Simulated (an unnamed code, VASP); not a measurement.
# One calculation of TaO2, two programs

File INCAR:

```
SYSTEM = TaO2
  ALGO = Normal
  DIPOL = 0.5 0.5 0.500
  EDIFF = 1E-6
  ENCUT = 520
  GGA = PE
  GGA_COMPAT = .False.
  IDIPOL = 3
  ISIF = 2
  ISMEAR = 0
  IVDW = 12
  LASPH = .True.
  LCHARG = .False.
  LDIPOL = .True.
  LREAL = .False.
  LWAVE = .False.
  NBANDS = 18
  NELM = 120
  NELMDL = -8
  PREC = Accurate
  SIGMA = 0.1
```

The input KPOINTS:

```
k-points
0
Gamma
  18 18 1
  0 0 0
```

The input POSCAR:

```
TaO2
1.0
    3.0250000000      0.0000000000      0.0000000000
   -1.5125000000      2.6197268464      0.0000000000
    0.0000000000      0.0000000000     32.0000000000
Ta O
1 2
Direct
    0.0000000000      0.0000000000      0.5000000000
    0.3333333333      0.6666666667      0.5388906250
    0.3333333333      0.6666666667      0.4611093750
```

Input for the unnamed code:

```yaml
crystal:
  lattice:
    - [3.025, 0.0, 0.0]
    - [-1.5125, 2.6197268464, 0.0]
    - [0.0, 0.0, 32.0]
  atoms:
    - { symbol: Ta, position: [0.0, 0.0, 0.5] }
    - { symbol: O, position: [0.3333333333, 0.6666666667, 0.538890625] }
    - { symbol: O, position: [0.3333333333, 0.6666666667, 0.461109375] }
  periodic: [true, true, false]
basis:
  ecutwfc: 420
kpoints:
  mp_grid: { grid: [18, 18, 1] }
hamiltonian:
  xc: pbe
  pseudopotentials: { kind: paw, paw: { folder: soft_1 } }
  dispersion: d3bj
scf:
  occupations: { method: gaussian, width: 0.1 }
output:
  forces: true
  stress: true
  eigenvalues: true
```

Alike in both runs: task single point; functional PBE; dispersion D3(BJ); k mesh 18 × 18 × 1; occupations gaussian, width 0.1 eV; no spin polarisation.

|  | VASP | unnamed code |
| --- | --- | --- |
| version | VASP 6.6.1 | unnamed code |
| potentials or method | VASP PAW PBE potentials, release 64 (Ta_pv, O), cutoff 520 eV | scalar-relativistic, plane waves, PAW |
| valence electrons in the cell | 23 | 25 |

The unnamed code gave:

| Property | Result |
| --- | --- |
| gap on the k mesh at the Fermi level (eV) | none |
| rms of the force components (eV/Å) | 0.833 |

Which values does VASP return?

gap on the k mesh at the Fermi level (eV): none; rms of the force components (eV/Å): 0.797.

Atom by atom the forces differ by 0.036 eV/Å (rms over components). A gap of «none» marks a metal or a gap that the smearing closes. VASP's potentials hold 23 valence electrons a cell and the unnamed code's 25, so a difference there can come from the potentials and not from the codes.

Neither program's run includes spin-orbit coupling.

Run times:

|  | unnamed code | VASP |
| --- | --- | --- |
| wall time | 14 s | not given |
| run on | 1 thread | 1 core |
| processor | Arm Neoverse V2 | Intel Xeon 8259CL |
| launch command | `dft run input.yaml --threads 1 --pin off --max-ram 3072MiB --backend cpu --events-out ev --progress --plain --runs-dir out` | `mpirun -np 1 vasp_std > vasp.out` |

Each run was timed once on a host shared with other jobs, which can slow it. A time includes anything else that the run computed. The unnamed code was a development build. These times show the scale of the cost.
